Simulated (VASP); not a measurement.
P, 4 atoms in the cell. Symmetry: Cmce, No. 64, orthorhombic system. Conventional cell: a = 3.352 Å, b = 10.078 Å, c = 4.039 Å, α = 90.00°, β = 90.00°, γ = 90.00°. Within 3.1 Å of P (site symmetry m) lie 5 P at 2.23 to 3.07 Å. 

```yaml
Program: VASP 6.6.1
Task: single point
Functional: LDA
Potentials_or_basis: VASP PAW LDA potentials, release 64 (P)
Cutoff: 500 eV
k_mesh: 10 × 10 × 8
Occupations: methfessel-paxton, width 1 eV
Spin: no spin polarisation
Dipole_correction: no
Further_INCAR_settings: ALGO = Normal; EDIFF = 1e-06; NBANDS = 18
```

Potentials or basis: VASP PAW LDA potentials, release 64 (P).

The run is started by

```bash
$ cat potpaw_LDA.64/P/POTCAR > POTCAR
$ mpirun -np 1 vasp_std > vasp.out
```

Hardware: 1 thread of Intel Xeon 8481C, on a shared host.

Question: How long does it take, and how much memory?

Answer: It took 3.2 min on 1 thread of Intel Xeon 8481C (shared host), peak memory 0.25 GiB. Counts: scf iterations 11, k points 155.
